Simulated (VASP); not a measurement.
# AgCl: single point with LDA

AgCl:

```
Ag Cl
1.0
     0.00000    2.67707    2.67707
     2.67707    0.00000    2.67707
     2.67707    2.67707    0.00000
Ag Cl
1 1
Direct
  0.00000 0.00000 0.00000
  0.50000 0.50000 0.50000
```

```yaml
Program: VASP 6.6.1
Task: single point
Functional: LDA
Potentials_or_basis: VASP PAW LDA potentials, release 64 (Ag, Cl)
Cutoff: 500 eV
k_mesh: 8 × 8 × 8
Occupations: gaussian, width 0.01 eV
Spin: no spin polarisation
Dipole_correction: no
Further_INCAR_settings: ALGO = Normal; EDIFF = 1e-06; NBANDS = 16
```

| Item | Value |
| --- | --- |
| Pressure | 0.0 GPa |
| Band gap on the k mesh | 0.65 eV (least direct gap 3.37 eV) |

Levels at points of the mesh, in eV from the valence-band top:
```tsv
k point	band 7	band 8	band 9	band 10	band 11	band 12
(0.00, 0.00, 0.00)	-2.76	-2.76	-2.76	0.65	10.71	10.71
(0.50, 0.00, 0.00)	-2.13	0.00	0.00	3.67	6.95	7.24
(0.50, 0.50, 0.00)	-2.36	-2.36	-2.19	1.94	7.71	8.75
```

Run time: 10 s on 1 thread of Intel Xeon 8481C, with other jobs on the host, peak memory 0.15 GiB.

Caveat: semilocal functionals underestimate gaps, and a narrow one can read as zero. A k mesh can miss the band edges.
